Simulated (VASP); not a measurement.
# Ag: single point with PBE

Crystal: Ag.

```
Ag
1.0
    -2.68568    2.68568    1.37389
     2.68568   -2.68568    1.37389
     2.68568    2.68568   -1.37389
Ag
2
Direct
  0.75000 0.25000 0.50000
  0.00000 0.00000 0.00000
```

This cell differs from its parent crystal: atoms taken out, then relaxed in part.

* Program: VASP 6.6.1
* Task: single point
* Functional: PBE
* Potentials or basis: VASP PAW PBE potentials, release 64 (Ag)
* Cutoff: 520 eV
* k mesh: 6 × 6 × 6
* Occupations: gaussian, width 0.1 eV
* Spin: no spin polarisation

```yaml
Pressure: -0.1 GPa
Band_gap_on_the_k_mesh: zero (bands 11 and 12 overlap by 5.23 eV)
```

Levels at points of the mesh, in eV from the Fermi level:
| k point | band 8 | band 9 | band 10 | band 11 | band 12 | band 13 | band 14 | band 15 |
| --- | --- | --- | --- | --- | --- | --- | --- | --- |
| (0.00, 0.00, 0.00) | -3.34 | -3.34 | -2.88 | -2.34 | 4.00 | 4.00 | 7.92 | 9.85 |
| (0.50, 0.00, 0.00) | -3.17 | -2.95 | -2.64 | 0.74 | 2.79 | 5.36 | 6.25 | 8.42 |
| (0.50, 0.50, 0.00) | -3.38 | -3.11 | -3.11 | -2.59 | -2.59 | 8.57 | 8.57 | 10.14 |
| (0.50, 0.50, 0.50) | -3.31 | -3.28 | -3.28 | -0.60 | -0.60 | 1.72 | 1.72 | 15.87 |

Run time: 21 s on 1 thread of Intel Xeon 8259CL, on a shared host, peak memory 0.17 GiB.

Caveat: the k points lie up to 0.43 Å⁻¹ apart, too coarse for converged energies and pressures of a metal; the cell differs from its parent crystal (atoms taken out, then relaxed in part).
